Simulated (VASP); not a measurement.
Runs of VASP 6.6.1 on ZrS. The structure is that of space group Pm-3m (No. 221), or close to it. The cells are those of the table. 

| cell | gap on the mesh (eV) | pressure (GPa) |
| --- | --- | --- |
| a = 3.161, b = 3.161, c = 3.153 Å, 2 atoms | none | (a) |
| a = 3.110, b = 3.110, c = 3.100 Å, 2 atoms | none | 20.0 |
| a = 3.227, b = 3.227, c = 3.219 Å, 2 atoms | none | 0.0 |
| a = 3.067, b = 3.067, c = 3.056 Å, 2 atoms | none | 30.1 |

Alike in all rows: task single point; level PBE; potentials or basis VASP PAW PBE potentials, release 64 (Zr_sv, S); no spin polarisation; k mesh 8 × 8 × 6; cutoff (eV) 500; smearing methfessel-paxton 0.1 eV.

Task: Fill in the values left out.

Result: (a) 10.0.

A k mesh can miss the band edges, and the runs leave out spin-orbit coupling on Zr.

A gap of «none» marks levels without a gap at the run's occupations.

Run times: 4 timed runs behind this (PBE single point; inputs of 2 atoms) took 28 to 38 s of wall time each, on one MPI rank of AMD EPYC 7R43 (Zen 3). Launch command: `mpirun -np 1 vasp_std > vasp.out`. The hosts were shared, so the times are rough.
